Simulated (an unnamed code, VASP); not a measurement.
**Mg3BiSb: VASP beside the unnamed code**

File POSCAR:

```
Mg3BiSb
1.0
    0.0000000000      0.0026569319      7.2682503122
    6.8988701977      3.9881547663      0.0014603990
   -6.8988701977      3.9881547663      0.0014603990
Mg Bi Sb
9 3 3
Direct
    0.6316219506      0.3333224939      0.3369042664
    0.6316219506      0.6702375997     -0.0000108394
    0.6316562972     -0.0029069598      0.6637597069
    0.3726385805      0.3296660343      0.9963327010
    0.3708444159      0.6696940213      0.6668243586
    0.3708444159      0.0001576919      0.3363606880
   -0.0016840760     -0.0091516223     -0.0101443529
   -0.0016840760      0.3231889804      0.6575150443
   -0.0018179341      0.6856140407      0.3522807073
    0.2175773647      0.3338712421      0.3324317563
    0.2175773647      0.6657650896      0.0005379087
    0.7847108178      0.3339122444      1.0005789110
    0.2274178976      0.0007677121      0.6674343788
    0.7743375152      0.6662034382      0.6663246602
    0.7743375152     -0.0003420064      0.3328701048
```

INCAR.step1

```
SYSTEM = Mg3BiSb
  PREC = Accurate
  ENCUT = 520
  ISMEAR = 0
  SIGMA = 0.01
  LREAL = Auto
  LASPH = .TRUE.
  NELM = 100
  NBANDS = 52
  GGA = PE
  ALGO = Normal
  EDIFF = 1E-4
  LWAVE = .TRUE.
  LCHARG = .FALSE.
  KPAR = 4
```

The input INCAR.step2:

```
SYSTEM = Mg3BiSb
  PREC = Accurate
  ENCUT = 520
  EDIFF = 1E-6
  ISMEAR = 0
  SIGMA = 0.01
  LREAL = Auto
  LASPH = .TRUE.
  NELM = 100
  ALGO = Normal
  ISIF = 2
  LWAVE = .FALSE.
  LCHARG = .FALSE.
  METAGGA = R2SCAN
  LMIXTAU = .TRUE.
  NBANDS = 52
  ISTART = 1
  KPAR = 4
```

File KPOINTS:

```
regular mesh
0
G
  6 6 6
  0 0 0
```

Input for the unnamed code:

```yaml
crystal:
  lattice:
    - [0.0, 0.0026569319, 7.2682503122]
    - [6.8988701977, 3.9881547663, 0.001460399]
    - [-6.8988701977, 3.9881547663, 0.001460399]
  atoms:
    - { symbol: Mg, position: [0.6316219506, 0.3333224939, 0.3369042664] }
    - { symbol: Mg, position: [0.6316219506, 0.6702375997, -1.08394e-05] }
    - { symbol: Mg, position: [0.6316562972, -0.0029069598, 0.6637597069] }
    - { symbol: Mg, position: [0.3726385805, 0.3296660343, 0.996332701] }
    - { symbol: Mg, position: [0.3708444159, 0.6696940213, 0.6668243586] }
    - { symbol: Mg, position: [0.3708444159, 0.0001576919, 0.336360688] }
    - { symbol: Mg, position: [-0.001684076, -0.0091516223, -0.0101443529] }
    - { symbol: Mg, position: [-0.001684076, 0.3231889804, 0.6575150443] }
    - { symbol: Mg, position: [-0.0018179341, 0.6856140407, 0.3522807073] }
    - { symbol: Bi, position: [0.2175773647, 0.3338712421, 0.3324317563] }
    - { symbol: Bi, position: [0.2175773647, 0.6657650896, 0.0005379087] }
    - { symbol: Sb, position: [0.2274178976, 0.0007677121, 0.6674343788] }
    - { symbol: Bi, position: [0.7847108178, 0.3339122444, 1.000578911] }
    - { symbol: Sb, position: [0.7743375152, 0.6662034382, 0.6663246602] }
    - { symbol: Sb, position: [0.7743375152, -0.0003420064, 0.3328701048] }
basis:
  ecutwfc: 500
kpoints:
  mp_grid: { grid: [6, 6, 6] }
  band_path:
    path:
      - [0.0, 0.0, 0.0]
      - [0.0, -0.03125, 0.03125]
      - [0.335938, 0.166667, 0.416667]
    npoints: 1
hamiltonian:
  xc: r2scan
scf:
  occupations: { method: gaussian, width: 0.01 }
  n_extra_bands: 10
output:
  forces: true
  stress: true
  eigenvalues: true
```

Alike in both runs: task single point; functional r2SCAN; k mesh 6 × 6 × 6; occupations gaussian, width 0.01 eV; no spin polarisation.

|  | VASP | unnamed code |
| --- | --- | --- |
| version | VASP 6.6.1 | unnamed code |
| potentials or method | VASP PAW PBE potentials, release 64 (Mg, Bi_d, Sb) | scalar-relativistic, plane waves, PAW |
| plane-wave cutoff (eV) | 520 | 500 |
| valence electrons in the cell | 78 | 180 |

VASP gave:

- gap on the k mesh at the Fermi level (eV): 0.45
- least direct gap on the mesh (eV): 0.51
- pressure (GPa): 0.4
- rms of the force components (eV/Å): 0.067

Question: Which values does the unnamed code return?

Answer: gap on the k mesh at the Fermi level (eV): 0.49; least direct gap on the mesh (eV): 0.53; pressure (GPa): 0.5; rms of the force components (eV/Å): 0.067.

VASP's potentials were made for PBE, not for r2SCAN. VASP's potentials hold 78 valence electrons a cell and the unnamed code's 180, so a difference there can come from the potentials and not from the codes.

Neither program's run includes spin-orbit coupling.

Cost of the runs:

- unnamed code: 160 s of wall time on 4 threads of an Arm Neoverse V2, started by `dft run input.yaml --threads 4 --pin off --max-ram 10240MiB --backend cpu --events-out ev --progress --plain --runs-dir out`.

Each time is that of a single run on a host shared with other jobs, which can slow it. A run may also have computed things that aren't shown. The unnamed code was a development build.
